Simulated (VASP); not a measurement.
A run of VASP 6.6.1 is set up as follows.

INCAR

```
SYSTEM = OsO4
  ALGO = Normal
  DIPOL = 0.5 0.5 0.660
  EDIFF = 1E-6
  ENCUT = 520
  GGA = PE
  GGA_COMPAT = .FALSE.
  IDIPOL = 3
  ISIF = 2
  ISMEAR = 0
  IVDW = 12
  LASPH = .TRUE.
  LCHARG = .FALSE.
  LDIPOL = .TRUE.
  LREAL = .FALSE.
  LWAVE = .FALSE.
  NBANDS = 24
  NELM = 120
  NELMDL = -8
  PREC = Accurate
  SIGMA = 0.1
```

The input KPOINTS:

```
k-points
0
G
  3 3 1
  0 0 0
```

File POSCAR:

```
OsO4
1.0
    6.0686302234      0.0000000000      0.0000000000
    0.0000000000      6.0686302234      0.0000000000
    0.0000000000      0.0000000000     26.4228543752
Os O
1 4
Direct
    0.2500010010      0.5997077376      0.6606703731
    0.0200326889      0.4892077456      0.6297664046
    0.2500513119      0.5144814198      0.7224480809
    0.2499878172      0.8841415372      0.6598060584
    0.4799477621      0.4892504275      0.6297468016
```

Potentials or basis: VASP PAW PBE potentials, release 64 (Os, O).

Run with:

```sh
$ cat potpaw_PBE.64/Os/POTCAR potpaw_PBE.64/O/POTCAR > POTCAR
$ mpirun -np 1 vasp_std > vasp.out
```

Predict the largest force.

2.170 eV/Å.

Estimate the dispersion energy per atom.

-0.032 eV.

Predict the gap between the frontier levels.

3.45 eV (least direct gap 3.48 eV).

Forces in eV/Å, atoms in the order of the input:
```
Os   0.001 -1.354 -1.696
O    0.751  0.767  0.662
O    0.000 -0.205  0.594
O    0.000  0.025 -0.223
O   -0.752  0.767  0.663
```

Caveat: spin-orbit coupling is left out, which moves the levels of the heavy elements.

The PBE+D3(BJ) single point behind this (5 atoms in its input) took 7.3 min of wall time on one MPI rank of Intel Xeon 8259CL. The host was shared with other jobs.
